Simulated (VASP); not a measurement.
# Yb (Fm-3m) in VASP: a series of runs, part 2 of 2

VASP 6.6.1. Earlier steps stand in the parts before.

## Step 4: Single point, PBE

This run uses another cell than the first one, of 35.61 Å³/atom, 1.063 times its volume.

The input, INCAR:

```
SYSTEM = Yb
PREC = Accurate
ENCUT = 520
EDIFF = 1E-7
ISMEAR = -1
SIGMA = 0.05
LREAL = .False.
LASPH = .True.
NELM = 100
ALGO = Normal
ISIF = 2
LWAVE = .False.
LCHARG = .False.
GGA = PE
NBANDS = 18
```

The input, KPOINTS:

```
Automatic mesh
0
Gamma
  13 13 13
  0 0 0
```

The input, POSCAR:

```
Yb
1.0
    0.0000000000      2.6112781245      2.6112781245
    2.6112781245      0.0000000000      2.6112781245
    2.6112781245      2.6112781245      0.0000000000
Yb
1
Direct
    0.0000000000      0.0000000000      0.0000000000
```

Potentials or basis: VASP PAW PBE potentials, release 64 (Yb).

Command:

```
$ cat potpaw_PBE.64/Yb/POTCAR > POTCAR
$ mpirun -np 1 vasp_std > vasp.out
```

OUTCAR:

```text
SYSTEM = Yb
   PREC = Accurate
   ENCUT = 520
   EDIFF = 1E-7
   ISMEAR = -1
   LREAL = .False.
   LASPH = .True.
   NELM = 100
   ISIF = 2
   GGA = PE

 ion  position               nearest neighbor table
   1  0.000  0.000  0.000-

  LATTYP: Found a face centered cubic cell.
 ALAT       =     5.2225562490

  Lattice vectors:

 A1 = (   0.0000000000,   2.6112781245,   2.6112781245)
 A2 = (   2.6112781245,   0.0000000000,   2.6112781245)
 A3 = (   2.6112781245,   2.6112781245,   0.0000000000)

Analysis of symmetry for initial positions (statically):
=====================================================================
 Subroutine PRICEL returns:
 Original cell was already a primitive cell.

 Routine SETGRP: Setting up the symmetry group for a
 face centered cubic supercell.

 Subroutine GETGRP returns: Found 48 space group operations
 (whereof 48 operations were pure point group operations)
 out of a pool of 48 trial point group operations.

The static configuration has the point symmetry O_h .

Analysis of symmetry for dynamics (positions and initial velocities):
=====================================================================
 Subroutine PRICEL returns:
 Original cell was already a primitive cell.

 Routine SETGRP: Setting up the symmetry group for a
 face centered cubic supercell.

 Subroutine GETGRP returns: Found 48 space group operations
 (whereof 48 operations were pure point group operations)
 out of a pool of 48 trial point group operations.

The dynamic configuration has the point symmetry O_h .

 Subroutine INISYM returns: Found 48 space group operations
 (whereof 48 operations are pure point group operations),
 and found     1 'primitive' translations

----------------------------------------------------------------------------------------

                                     Primitive cell
[... 102 lines left out ...]
   EMIN   =  10.00;   EMAX   =-10.00  energy-range for DOS
   EFERMI =   0.00;   METHOD = LEGACY
   ISMEAR =    -1;   SIGMA  =   0.05  broadening in eV -4-tet -1-fermi 0-gaus
   EFERMI_NEDOS =   21; number of points for ismear=-14 and -15
   IALGO  =     38    algorithm
   IMIX   =      4    mixing-type and parameters
     AMIX     =   0.40;   BMIX     =  1.00
     AMIX_MAG =   1.60;   BMIX_MAG =  1.00
  volume/ion in A,a.u.               =      35.61       240.32
  Fermi-wavevector in a.u.,A,eV,Ry     =   1.435320  2.712362 28.029960  2.060144
  Thomas-Fermi vector in A             =   2.554632
   LORBIT       =      0    0 simple, 1 ext, 2 COOP (PROOUT), +10 PAW based schemes
   GGA     = PE    functional components
   LHFCALC =     F    Hartree Fock is set to
   AEXX    =    0.0000 exact exchange contribution
   IVDW    =     0    specifies the selected vdW correction
   LEPSILON=     F    determine dielectric tensor
   LRPA    =     F    only Hartree local field effects (RPA)
 non-spin polarized calculation
  energy-cutoff  :      520.00
  volume of cell :       35.61
 maximum number of plane-waves:       972
   NGX = 13   NGY = 13   NGZ = 13

 number of electron      24.0000013 magnetization

 Free energy of the ion-electron system (eV)
  ---------------------------------------------------
  ext. energy  EPLUGINS =         0.00000000
  ---------------------------------------------------
  free energy    TOTEN  =        -3.57199013 eV

  energy without entropy =       -3.55958063  energy(sigma->0) =       -3.56578538

 E-fermi :   1.6389     XC(G=0):  -9.4816

 val. band max:        1.6110026352   @ k =  -0.3077   0.3846   0.1538
 cond. band min:       1.6474743368   @ k =  -0.3846   0.3077   0.0769
 fundamental gap:      0.0364717016
 Fermi energy:         1.6388819617

 k-point     1 :       0.0000    0.0000    0.0000
  band No.  band energies     occupation
      1     -50.1026      2.00000
      2     -22.2850      2.00000
      3     -22.2850      2.00000
      4     -22.2850      2.00000
      5      -3.5739      2.00000
      6       1.1410      1.99991
[... 481 lines left out ...]
      5      -0.2038      2.00000
      6       1.1797      1.99979
[... 10 lines left out ...]
     17       8.2641      0.00000
     18       9.1643      0.00000

 [... further k-points ...]

------------------------ aborting loop because EDIFF is reached ----------------------------------------

  FORCE on cell =-STRESS in cart. coord.  units (eV):
  Direction    XX          YY          ZZ          XY          YZ          ZX
  --------------------------------------------------------------------------------------
  -------------------------------------------------------------------------------------
  Total        0.0414732      0.0414732      0.0414732      0.0000000     -0.0000000     -0.0000000
  in kB        1.8659024      1.8659024      1.8659024      0.0000000     -0.0000000     -0.0000000
  external PRESSURE =       1.8659024 kB  Pullay stress =       0.0000000 kB

 VOLUME and BASIS-vectors are now :
 -----------------------------------------------------------------------------
  energy-cutoff  :      520.00
  volume of cell :       35.61
      direct lattice vectors                 reciprocal lattice vectors
     0.000000000  2.611278125  2.611278125    -0.191477114  0.191477114  0.191477114
     2.611278125  0.000000000  2.611278125     0.191477114 -0.191477114  0.191477114
     2.611278125  2.611278125  0.000000000     0.191477114  0.191477114 -0.191477114

 POSITION                                       TOTAL-FORCE (eV/Angst)
 -----------------------------------------------------------------------------------
      0.00000      0.00000      0.00000        -0.000000      0.000000     -0.000000
 -----------------------------------------------------------------------------------
    total drift:                               -0.000000     -0.000000     -0.000000

  FREE ENERGIE OF THE ION-ELECTRON SYSTEM (eV)
  ---------------------------------------------------
  free  energy   TOTEN  =        -3.5719901299 eV

  energy  without entropy=       -3.5595806339  energy(sigma->0) =       -3.56578538
```

OSZICAR:

```text
N       E                     dE             d eps       ncg     rms          rms(c)
DAV:   1     0.118392466782E+03    0.11839E+03   -0.87777E+03  3786   0.904E+03
DAV:   2     0.122261940345E+02   -0.10617E+03   -0.10280E+03  3880   0.550E+02
DAV:   3    -0.132913889826E+01   -0.13555E+02   -0.13422E+02  4442   0.118E+02
DAV:   4    -0.359501206143E+01   -0.22659E+01   -0.22577E+01  5902   0.363E+01
[... 19 lines left out ...]
DAV:  24    -0.357212707023E+01    0.42302E-03   -0.42186E-04  5206   0.648E-01    0.246E-01
DAV:  25    -0.357199509645E+01    0.13197E-03   -0.27923E-04  5390   0.518E-01    0.660E-02
DAV:  26    -0.357198994488E+01    0.51516E-05   -0.41626E-05  5914   0.163E-01    0.727E-02
DAV:  27    -0.357199004183E+01   -0.96952E-07   -0.36821E-06  5232   0.202E-02    0.147E-02
DAV:  28    -0.357199012994E+01   -0.88111E-07   -0.27033E-07  2716   0.150E-02
   1 F= -.35719901E+01 E0= -.35657854E+01  d E =-.124095E-01
```

It took 2.1 min on 1 thread of Intel Xeon Platinum 8259CL at 2.50GHz (Skylake/Cascade Lake), shared host; peak memory 0.21 GiB.

What came out:

| Quantity | Value |
| --- | --- |
| Free energy | -3.5720 eV |
| Pressure | 0.2 GPa |
| Band gap on the k mesh | 0.04 eV, indirect (least direct gap 0.16 eV) |

Caveat: spin-orbit coupling is left out, which moves the levels of the heavy elements. A k mesh can miss the band edges.

## Step 5: Single point, PBE (volume scaled by 1.06)

The input, INCAR:

```
ALGO = Normal ; EDIFF = 1E-6
ENCUT = 520 ; GGA = PE
ISIF = 2 ; ISMEAR = -1
LASPH = True ; LCHARG = False
LREAL = False ; LWAVE = False
NBANDS = 18 ; NELM = 100
PREC = Accurate ; SIGMA = 0.05
```

The input, KPOINTS:

```
k-points
0
Gamma
  13 13 13
```

The input, POSCAR:

```
Yb
1.0
    0.0000000000      2.6624926586      2.6624926586
    2.6624926586      0.0000000000      2.6624926586
    2.6624926586      2.6624926586      0.0000000000
Yb
1
Direct
    0.0000000000      0.0000000000      0.0000000000
```

Command:

```
$ cat potpaw_PBE.64/Yb/POTCAR > POTCAR
$ mpirun -np 1 vasp_std > vasp.out
```

Wall time 1.7 min (1 thread of Intel Xeon Platinum 8259CL at 2.50GHz (Skylake/Cascade Lake), shared host); peak memory 0.21 GiB.

It converged, with:

```
Free energy : -3.5628 eV
Pressure    : -1.5 GPa
```

Levels at points of the mesh, in eV from the Fermi level:
```
           k point  band 9  band 10  band 11  band 12  band 13  band 14  band 15  band 16
(0.00, 0.00, 0.00)   -0.39    -0.30    -0.30    -0.30     2.79     2.79     2.79     4.81
```

Caveat: the cell differs from its parent crystal (volume scaled by 1.06); spin-orbit coupling is left out, which moves the levels of the heavy elements. Spin polarisation is off, so any magnetic state and its effect on volume and gap are missing.

## Step 6: Relaxation of cell and atoms, PBE

This run uses another cell than the first one, of 26.23 Å³/atom, 0.783 times its volume.

The input, INCAR:

```
PREC = Accurate
ENCUT = 600
EDIFF = 1E-6
ISMEAR = -1
SIGMA = 0.05
LREAL = F
LASPH = T
NELM = 80
ALGO = Normal
ISIF = 3
LWAVE = F
LCHARG = F
GGA = PE
IBRION = 2
NSW = 100
EDIFFG = -0.005
```

The input, KPOINTS:

```
Automatic mesh
0
Gamma
  13 13 13
```

The input, POSCAR:

```
Yb
1.0
    0.0000000000      2.3581830289      2.3581830289
    2.3581830289      0.0000000000      2.3581830289
    2.3581830289      2.3581830289      0.0000000000
Yb
1
Direct
    0.0000000000      0.0000000000      0.0000000000
```

Potentials or basis: VASP PAW PBE potentials, release 64 (Yb).

Command:

```
$ cat potpaw_PBE.64/Yb/POTCAR > POTCAR
$ mpirun -np 1 vasp_std > vasp.out
```

OUTCAR:

```text
PREC = Accurate
   ENCUT = 600
   EDIFF = 1E-6
   ISMEAR = -1
   LREAL = F
   LASPH = T
   NELM = 80
   ISIF = 3
   GGA = PE
   IBRION = 2
   NSW = 100
   EDIFFG = -0.005

 ion  position               nearest neighbor table
   1  0.000  0.000  0.000-

  LATTYP: Found a face centered cubic cell.
 ALAT       =     4.7163660578

  Lattice vectors:

 A1 = (   0.0000000000,   2.3581830289,   2.3581830289)
 A2 = (   2.3581830289,   0.0000000000,   2.3581830289)
 A3 = (   2.3581830289,   2.3581830289,   0.0000000000)

Analysis of symmetry for initial positions (statically):
=====================================================================
 Subroutine PRICEL returns:
 Original cell was already a primitive cell.

 Routine SETGRP: Setting up the symmetry group for a
 face centered cubic supercell.

[... 729 lines left out ...]

  energy  without entropy=       -3.5544834132  energy(sigma->0) =       -3.56065352

[... ionic steps 4 to 14 ...]

--------------------------------------- Ionic step       15  -------------------------------------------

 number of electron      24.0000013 magnetization

------------------------ aborting loop because EDIFF is reached ----------------------------------------
[... 65 lines left out ...]
--------------------------------------- Ionic step       17  -------------------------------------------

 number of electron      24.0000013 magnetization

 Free energy of the ion-electron system (eV)
  ---------------------------------------------------
  ext. energy  EPLUGINS =         0.00000000
  ---------------------------------------------------
  free energy    TOTEN  =        -3.56813939 eV

  energy without entropy =       -3.55578744  energy(sigma->0) =       -3.56196341

 E-fermi :   1.6829     XC(G=0):  -9.5442

 val. band max:        1.6556055438   @ k =  -0.3077   0.3846   0.1538
 cond. band min:       1.6959747884   @ k =  -0.3846   0.3077   0.0769
 fundamental gap:      0.0403692446
 Fermi energy:         1.6829443044

 k-point     1 :       0.0000    0.0000    0.0000
  band No.  band energies     occupation
      1     -50.0493      2.00000
      2     -22.2225      2.00000
      3     -22.2225      2.00000
      4     -22.2225      2.00000
      5      -3.5595      2.00000
      6       1.1790      1.99992
[... 475 lines left out ...]
  FREE ENERGIE OF THE ION-ELECTRON SYSTEM (eV)
  ---------------------------------------------------
  free  energy   TOTEN  =        -3.5681393885 eV

  energy  without entropy=       -3.5557874374  energy(sigma->0) =       -3.56196341

 reached required accuracy - stopping structural energy minimisation
```

CONTCAR:

```text
Yb
   1.00000000000000
     0.0000000000000000    2.5989947273576548    2.5989947273576548
     2.5989947273576548    0.0000000000000000    2.5989947273576548
     2.5989947273576548    2.5989947273576548    0.0000000000000000
  Yb
     1
Direct
     0.0000000000000000    0.0000000000000000    0.0000000000000000

  0.00000000E+00  0.00000000E+00  0.00000000E+00
```

It took 21 min on 1 thread of Intel Xeon Platinum 8259CL at 2.50GHz (Skylake/Cascade Lake), shared host; peak memory 0.22 GiB.

Results:

| Quantity | Value |
| --- | --- |
| Free energy | -3.5681 eV |
| Relaxed volume | 35.11 Å³/atom |
| Relaxed cell | a = 3.676 Å, b = 3.676 Å, c = 3.676 Å, α = 60.00°, β = 60.00°, γ = 60.00° |
| Space group after relaxing (to 0.05 Å) | Fm-3m (No. 225) |
| Energy gained by relaxing | 216.3 meV/atom |
| Ionic steps | 17 |
| Pressure after relaxing | 0.0 GPa |
| Band gap on the k mesh | 0.04 eV, indirect (least direct gap 0.16 eV) |

Step by step:
| step | energy change (eV) | largest force (eV/Å) | pressure (GPa) | volume (Å³) |
| --- | --- | --- | --- | --- |
| 1 | 0.0000 | 0.0000 | 9.92 | 26.23 |
| 2 | -0.2074 | 0.0000 | 0.98 | 32.89 |
| 3 | -0.2150 | 0.0000 | 1.31 | 34.09 |
| 4 | -0.2110 | 0.0000 | -1.39 | 36.59 |
| 5 | -0.2162 | 0.0000 | -0.54 | 35.25 |
| 6 | -0.2164 | 0.0000 | -0.18 | 34.90 |
| 7 | -0.2163 | 0.0000 | -1.47 | 34.71 |
| 8 | -0.2158 | 0.0000 | 1.08 | 34.40 |
| 9 | -0.2161 | 0.0000 | 0.96 | 34.57 |
| 10 | -0.2163 | 0.0000 | 0.30 | 35.09 |
| 11 | -0.2160 | 0.0000 | -2.54 | 35.33 |
| 12 | -0.2163 | 0.0000 | -0.58 | 35.12 |
| 13 | -0.2163 | 0.0000 | 0.36 | 35.04 |
| 14 | -0.2163 | 0.0000 | 1.33 | 35.07 |
| 15 | -0.2163 | 0.0000 | 0.47 | 35.10 |
| 16 | -0.2163 | 0.0000 | 0.54 | 35.11 |
| 17 | -0.2163 | 0.0000 | 0.00 | 35.11 |

Final structure:
```yaml
crystal:
  lattice:
    - [0.00000, 2.59899, 2.59899]
    - [2.59899, 0.00000, 2.59899]
    - [2.59899, 2.59899, 0.00000]
  atoms:
    - { symbol: Yb, position: [0.00000, 0.00000, 0.00000] }
```

Caveat: the electronic state changed during the relaxation; the volume moved by over 15 % at a fixed basis, so the end points are rough; spin-orbit coupling is left out, which moves the levels of the heavy elements.

## Step 7: Summary

```csv
task,cell,cutoff (eV),gap on the mesh (eV),pressure (GPa)
single point,"a = 3.618 Å, angles 60.0°, 1 atom",520,0.03,1.1
single point,"a = 3.668 Å, angles 60.0°, 1 atom",520,0.04,0.4
single point,"a = 3.693 Å, angles 60.0°, 1 atom",520,0.04,0.2
single point,"a = 3.765 Å, angles 60.0°, 1 atom",520,-,-1.5
relaxation of cell and atoms,"relaxed from a = 3.335 Å, angles 60.0°, 1 atom",600,0.04,0.0
```

Alike in all rows: level PBE; potentials or basis VASP PAW PBE potentials, release 64 (Yb); no spin polarisation; k mesh 13 × 13 × 13; smearing fermi-dirac 0.05 eV.

Caveats: spin-orbit coupling is left out, which moves the levels of the heavy elements; the electronic state changed during the relaxation (some runs); the volume moved by over 15 % at a fixed basis, so the end points are rough (some runs).

Absolute energies hang on the potentials; compare differences alone.
